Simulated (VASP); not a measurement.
Wanted: the native input for a VASP 6.6.1 run.

```
Task                   : single point
Functional             : PBE
Potentials or basis    : VASP PAW PBE potentials, release 64 (Te, Mo_sv, Pt)
Cutoff                 : 520 eV
k mesh                 : 3 × 3 × 3
Occupations            : gaussian, width 0.1 eV
Spin                   : no spin polarisation
Dipole correction      : no
Further INCAR settings : ALGO = Normal; EDIFF = 1e-06; NBANDS = 29
```

The structure of Te3MoPt lies in POSCAR:

```
Te3MoPt
1.0
    3.1642753544      1.8268952276      3.9706356302
   -3.1642753544      1.8268952276      3.9706356302
    0.0000000000     -3.6537904553      3.9706356302
Te Mo Pt
3 1 1
Direct
    0.5000000000      0.5000000000      0.0000000000
    0.0000000000      0.5000000000      0.5000000000
    0.5000000000      0.0000000000      0.5000000000
    0.5000000000      0.5000000000      0.5000000000
    0.0000000000      0.0000000000      0.0000000000
```

The cell was generated, and may not be a known phase.

One way to write it, as run:

INCAR

```
PREC = Accurate
ENCUT = 520
EDIFF = 1E-6
ISMEAR = 0
SIGMA = 0.1
LREAL = False
LASPH = True
NELM = 100
ALGO = Normal
ISIF = 2
LWAVE = False
LCHARG = False
GGA = PE
NBANDS = 29
```

KPOINTS

```
regular mesh
0
Gamma
  3 3 3
```

Potentials or basis: VASP PAW PBE potentials, release 64 (Te, Mo_sv, Pt).

Command:

```bash
$ cat potpaw_PBE.64/Te/POTCAR potpaw_PBE.64/Mo_sv/POTCAR potpaw_PBE.64/Pt/POTCAR > POTCAR
$ mpirun -np 1 vasp_std > vasp.out
```

Results of the run:

```
Pressure               : -0.4 GPa
Band gap on the k mesh : zero (bands 21 and 22 overlap by 0.25 eV)
```

Caveat: the k points lie up to 0.42 Å⁻¹ apart; spin-orbit coupling is left out, which moves the levels of the heavy elements.

Run time: 22 s on 1 thread of Intel(R) Xeon(R) Platinum 8488C (Sapphire Rapids), on a shared host, peak memory 0.25 GiB.
